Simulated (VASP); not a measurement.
# Li4ZrN2 (P4/mmm) in VASP: single point with PBE

Aim: the single point of Li4ZrN2 with PBE.

Everything below comes from runs of VASP 6.6.1. Logs are shortened: lines on timing, memory, paths and dates and some standing lists are left out, and cuts for length are marked.

## 1. The cell of the first run

The structure is tetragonal, space group P4/mmm (No. 123). Conventional cell: a = 5.350 Å, b = 5.350 Å, c = 2.515 Å, α = 90.00°, β = 90.00°, γ = 90.00°. Li (site symmetry m2m) has 4 Li at 2.05 to 2.52 Å and 4 N at 2.31 Å and 1 Zr at 2.34 Å within 2.7 Å. Within 3.1 Å of Zr (site symmetry 4/mmm) lie 4 Li at 2.34 Å and 2 Zr at 2.52 Å and 8 N at 2.96 Å. Within 3.1 Å of N (site symmetry mmm) lie 8 Li at 2.31 Å and 2 N at 2.52 Å and 4 Zr at 2.96 Å.

The cell was generated, and may not be a known phase.

## 2. Single point, PBE

INCAR

```
PREC = Accurate ; ENCUT = 750
EDIFF = 1E-6 ; ISMEAR = 0
SIGMA = 0.15 ; LREAL = False
LASPH = True ; NELM = 120
ALGO = Normal ; ISIF = 2
LWAVE = False ; LCHARG = False
GGA = PE ; NBANDS = 26
GGA_COMPAT = False
```

KPOINTS

```
Automatic mesh
0
Gamma
  2 2 4
```

POSCAR

```
Li4ZrN2
1.0
    5.3499326288      0.0000000000      0.0000000000
    0.0000000000      5.3499326288      0.0000000000
    0.0000000000      0.0000000000      2.5152405374
Li Zr N
4 1 2
Direct
    0.3088151677      0.3088151677      0.0000000000
    0.6911848323      0.3088151677      0.0000000000
    0.6911848323      0.6911848323      0.0000000000
    0.3088151677      0.6911848323      0.0000000000
    0.0000000000      0.0000000000      0.0000000000
    0.5000000000      0.0000000000      0.5000000000
    0.0000000000      0.5000000000      0.5000000000
```

Potentials or basis: VASP PAW PBE potentials, release 64 (Li_sv, Zr_sv, N).

Started as:

```
cat potpaw_PBE.64/Li_sv/POTCAR potpaw_PBE.64/Zr_sv/POTCAR potpaw_PBE.64/N/POTCAR > POTCAR
mpirun -np 1 vasp_std > vasp.out
```

OUTCAR:

```text
PREC = Accurate
   ENCUT = 750
   EDIFF = 1E-6
   ISMEAR = 0
   LREAL = False
   LASPH = True
   NELM = 120
   ISIF = 2
   GGA = PE

 ion  position               nearest neighbor table
   1  0.309  0.309  0.000-   2 2.05   4 2.05   5 2.34
   2  0.691  0.309  0.000-   1 2.05   3 2.05   5 2.34
   3  0.691  0.691  0.000-   2 2.05   4 2.05   5 2.34
   4  0.309  0.691  0.000-   1 2.05   3 2.05   5 2.34
   5  0.000  0.000  0.000-   1 2.34   2 2.34   3 2.34   4 2.34
   6  0.500  0.000  0.500-
   7  0.000  0.500  0.500-

  LATTYP: Found a simple tetragonal cell.
 ALAT       =     5.3499326288
 C/A-ratio  =     0.4701443386

  Lattice vectors:

 A1 = (   5.3499326288,   0.0000000000,   0.0000000000)
 A2 = (   0.0000000000,   5.3499326288,   0.0000000000)
 A3 = (   0.0000000000,   0.0000000000,   2.5152405374)

Analysis of symmetry for initial positions (statically):
=====================================================================
 Subroutine PRICEL returns:
 Original cell was already a primitive cell.

 Routine SETGRP: Setting up the symmetry group for a
 simple tetragonal supercell.

 Subroutine GETGRP returns: Found 16 space group operations
 (whereof 16 operations were pure point group operations)
 out of a pool of 16 trial point group operations.

The static configuration has the point symmetry D_4h.

Analysis of symmetry for dynamics (positions and initial velocities):
=====================================================================
 Subroutine PRICEL returns:
 Original cell was already a primitive cell.

 Routine SETGRP: Setting up the symmetry group for a
 simple tetragonal supercell.

 Subroutine GETGRP returns: Found 16 space group operations
 (whereof 16 operations were pure point group operations)
 out of a pool of 16 trial point group operations.

The dynamic configuration has the point symmetry D_4h.

 Subroutine INISYM returns: Found 16 space group operations
 (whereof 16 operations are pure point group operations),
 and found     1 'primitive' translations

----------------------------------------------------------------------------------------

                                     Primitive cell

  volume of cell :      71.9907

  direct lattice vectors                    reciprocal lattice vectors
     5.349932629  0.000000000  0.000000000     0.186918242  0.000000000  0.000000000
     0.000000000  5.349932629  0.000000000     0.000000000  0.186918242  0.000000000
     0.000000000  0.000000000  2.515240537     0.000000000  0.000000000  0.397576289

  length of vectors
     5.349932629  5.349932629  2.515240537     0.186918242  0.186918242  0.397576289

  position of ions in fractional coordinates (direct lattice)
     0.308815168  0.308815168  0.000000000
     0.691184832  0.308815168  0.000000000
     0.691184832  0.691184832  0.000000000
     0.308815168  0.691184832  0.000000000
     0.000000000  0.000000000  0.000000000
     0.500000000  0.000000000  0.500000000
     0.000000000  0.500000000  0.500000000

  ion indices of the primitive-cell ions
   primitive index   ion index
                 1           1
                 2           2
                 3           3
                 4           4
                 5           5
                 6           6
                 7           7

----------------------------------------------------------------------------------------

 KPOINTS: Automatic mesh

Automatic generation of k-mesh.
 Grid dimensions read from file:
 generate k-points for:    2    2    4

 Generating k-lattice:

  Cartesian coordinates                     Fractional coordinates (reciprocal lattice)
     0.093459121  0.000000000  0.000000000     0.500000000  0.000000000  0.000000000
     0.000000000  0.093459121  0.000000000     0.000000000  0.500000000  0.000000000
     0.000000000  0.000000000  0.099394072     0.000000000  0.000000000  0.250000000

  Length of vectors
     0.093459121  0.093459121  0.099394072

  Shift w.r.t. Gamma in fractional coordinates (k-lattice)
     0.000000000  0.000000000  0.000000000

 Subroutine IBZKPT returns following result:
 ===========================================

 Found      9 irreducible k-points:

 Following reciprocal coordinates:
            Coordinates               Weight
  0.000000  0.000000  0.000000      1.000000
  0.500000  0.000000  0.000000      2.000000
  0.500000  0.500000  0.000000      1.000000
  0.000000  0.000000  0.250000      2.000000
  0.500000  0.000000  0.250000      4.000000
  0.500000  0.500000  0.250000      2.000000
  0.000000  0.000000  0.500000      1.000000
  0.500000  0.000000  0.500000      2.000000
  0.500000  0.500000  0.500000      1.000000
   k-points           NKPTS =      9   k-points in BZ     NKDIM =      9   number of bands    NBANDS=     26
   number of dos      NEDOS =    301   number of ions     NIONS =      7
   total plane-waves  NPLWV =  55296
   dimension x,y,z NGX =    48 NGY =   48 NGZ =   24
   dimension x,y,z NGXF=    96 NGYF=   96 NGZF=   48
   ions per type =               4   1   2
   NGX,Y,Z   is equivalent  to a cutoff of  14.92, 14.92, 15.86 a.u.
   NGXF,Y,Z  is equivalent  to a cutoff of  29.83, 29.83, 31.73 a.u.
 SYSTEM =  unknown system
   PREC   = accura    normal or accurate (medium, high low for compatibility)
   ISTART =      0    job   : 0-new  1-cont  2-samecut
   ICHARG =      2    charge: 1-file 2-atom 10-const
   ISPIN  =      1    spin polarized calculation?
   LNONCOLLINEAR =      F non collinear calculations
   LSORBIT =      F    spin-orbit coupling
   LASPH  =      T    aspherical Exc in radial PAW
   ENCUT  =  750.0 eV  55.12 Ry    7.42 a.u.  11.95 11.95  5.62*2*pi/ulx,y,z
   NELM   =    120;   NELMIN=  2; NELMDL= -5     # of ELM steps
   EDIFF  = 0.1E-05   stopping-criterion for ELM
   LREAL  =      F    real-space projection
   EDIFFG = 0.1E-04   stopping-criterion for IOM
   NSW    =      0    number of steps for IOM
   IBRION =     -1    ionic relax: 0-MD 1-quasi-New 2-CG
   NFREE  =      0    steps in history (QN), initial steepest desc. (CG)
   ISIF   =      2    stress and relaxation
   ISYM   =      2    0-nonsym 1-usesym 2-fastsym
   POTIM  = 0.5000    time-step for ionic-motion
   TEBEG  =    0.0;   TEEND  =   0.0 temperature during run
   PSTRESS=    0.0 pullay stress
   NELECT =      34.0000    total number of electrons
   NUPDOWN=      -1.0000    fix difference up-down
   EMIN   =  10.00;   EMAX   =-10.00  energy-range for DOS
   EFERMI =   0.00;   METHOD = LEGACY
   ISMEAR =     0;   SIGMA  =   0.15  broadening in eV -4-tet -1-fermi 0-gaus
   EFERMI_NEDOS =   21; number of points for ismear=-14 and -15
   IALGO  =     38    algorithm
   IMIX   =      4    mixing-type and parameters
     AMIX     =   0.40;   BMIX     =  1.00
     AMIX_MAG =   1.60;   BMIX_MAG =  1.00
  volume/ion in A,a.u.               =      10.28        69.40
  Fermi-wavevector in a.u.,A,eV,Ry     =   1.274899  2.409210 22.114464  1.625367
  Thomas-Fermi vector in A             =   2.407641
   LORBIT       =      0    0 simple, 1 ext, 2 COOP (PROOUT), +10 PAW based schemes
   GGA     = PE    functional components
   LHFCALC =     F    Hartree Fock is set to
   AEXX    =    0.0000 exact exchange contribution
   IVDW    =     0    specifies the selected vdW correction
   LEPSILON=     F    determine dielectric tensor
   LRPA    =     F    only Hartree local field effects (RPA)
 non-spin polarized calculation
 Gauss-broadening in eV      SIGMA  =   0.15
  energy-cutoff  :      750.00
  volume of cell :       71.99
 maximum number of plane-waves:      3388
 NGX is ok and might be reduce to    48

 number of electron      34.0000009 magnetization

 Free energy of the ion-electron system (eV)
  ---------------------------------------------------
  ext. energy  EPLUGINS =         0.00000000
  ---------------------------------------------------
  free energy    TOTEN  =       -28.18900784 eV

  energy without entropy =      -28.15332942  energy(sigma->0) =      -28.17116863

 E-fermi :   6.1748     XC(G=0): -10.5100

 val. band max:        6.1480924711   @ k =   0.5000   0.5000   0.2500
 cond. band min:       6.3073271301   @ k =   0.5000   0.0000   0.2500
 fundamental gap:      0.1592346590
 Fermi energy:         6.1748329792

 k-point     1 :       0.0000    0.0000    0.0000
  band No.  band energies     occupation
      1     -43.6867      2.00000
      2     -40.3580      2.00000
      3     -40.2205      2.00000
      4     -40.2205      2.00000
      5     -40.0837      2.00000
      6     -21.7350      2.00000
[... 18 lines left out ...]
     25      13.2374      0.00000
     26      14.0545      0.00000

 k-point     2 :       0.5000    0.0000    0.0000
  band No.  band energies     occupation
      1     -43.6864      2.00000
      2     -40.3673      2.00000
      3     -40.2175      2.00000
      4     -40.2114      2.00000
      5     -40.0868      2.00000
      6     -21.7405      2.00000
[... 18 lines left out ...]
     25      11.8017      0.00000
     26      12.1453      0.00000

 k-point     3 :       0.5000    0.5000    0.0000
  band No.  band energies     occupation
      1     -43.6861      2.00000
      2     -40.3637      2.00000
      3     -40.2212      2.00000
      4     -40.2212      2.00000
      5     -40.0773      2.00000
      6     -21.7400      2.00000
[... 137 lines left out ...]
 k-point     8 :       0.5000    0.0000    0.5000
  band No.  band energies     occupation
      1     -43.0849      2.00000
      2     -40.3116      2.00000
      3     -40.1700      2.00000
      4     -40.1626      2.00000
      5     -40.0447      2.00000
      6     -23.3575      2.00000
[... 18 lines left out ...]
     25      12.6605      0.00000
     26      13.4437      0.00000

 k-point     9 :       0.5000    0.5000    0.5000
  band No.  band energies     occupation
      1     -43.0846      2.00000
      2     -40.3087      2.00000
      3     -40.1729      2.00000
      4     -40.1729      2.00000
      5     -40.0346      2.00000
      6     -23.3569      2.00000
[... 18 lines left out ...]
     25      11.9665      0.00000
     26      13.3199      0.00000

------------------------ aborting loop because EDIFF is reached ----------------------------------------

  FORCE on cell =-STRESS in cart. coord.  units (eV):
  Direction    XX          YY          ZZ          XY          YZ          ZX
  --------------------------------------------------------------------------------------
  -------------------------------------------------------------------------------------
  Total        0.1277699      0.1277699     -0.0459268      0.0000000      0.0000000      0.0000000
  in kB        2.8435637      2.8435637     -1.0221164      0.0000000      0.0000000      0.0000000
  external PRESSURE =       1.5550036 kB  Pullay stress =       0.0000000 kB

 VOLUME and BASIS-vectors are now :
 -----------------------------------------------------------------------------
  energy-cutoff  :      750.00
  volume of cell :       71.99
      direct lattice vectors                 reciprocal lattice vectors
     5.349932629  0.000000000  0.000000000     0.186918242  0.000000000  0.000000000
     0.000000000  5.349932629  0.000000000     0.000000000  0.186918242  0.000000000
     0.000000000  0.000000000  2.515240537     0.000000000  0.000000000  0.397576289

 POSITION                                       TOTAL-FORCE (eV/Angst)
 -----------------------------------------------------------------------------------
      1.65214      1.65214      0.00000         0.000934      0.000934     -0.000000
      3.69779      1.65214      0.00000        -0.000934      0.000934     -0.000000
      3.69779      3.69779      0.00000        -0.000934     -0.000934      0.000000
      1.65214      3.69779      0.00000         0.000934     -0.000934      0.000000
      0.00000      0.00000      0.00000         0.000000     -0.000000      0.000000
      2.67497      0.00000      1.25762         0.000000     -0.000000      0.000000
      0.00000      2.67497      1.25762         0.000000     -0.000000      0.000000
 -----------------------------------------------------------------------------------
    total drift:                                0.000000      0.000000     -0.000000

  FREE ENERGIE OF THE ION-ELECTRON SYSTEM (eV)
  ---------------------------------------------------
  free  energy   TOTEN  =       -28.1890078356 eV

  energy  without entropy=      -28.1533294183  energy(sigma->0) =      -28.17116863
```

Run time: 26 s. Hardware: 1 thread of Intel Xeon 8481C, shared host; peak memory 0.24 GiB.

Results:

| Quantity | Value |
| --- | --- |
| Free energy | -28.1890 eV |
| Pressure | 0.2 GPa |
| Band gap on the k mesh | zero (bands 17 and 18 overlap by 2.26 eV) |

Caveat: the k points lie up to 0.62 Å⁻¹ apart, too coarse for converged energies and pressures of a metal.

The gap in the log of VASP goes by the Fermi energy; the results here count the filled bands.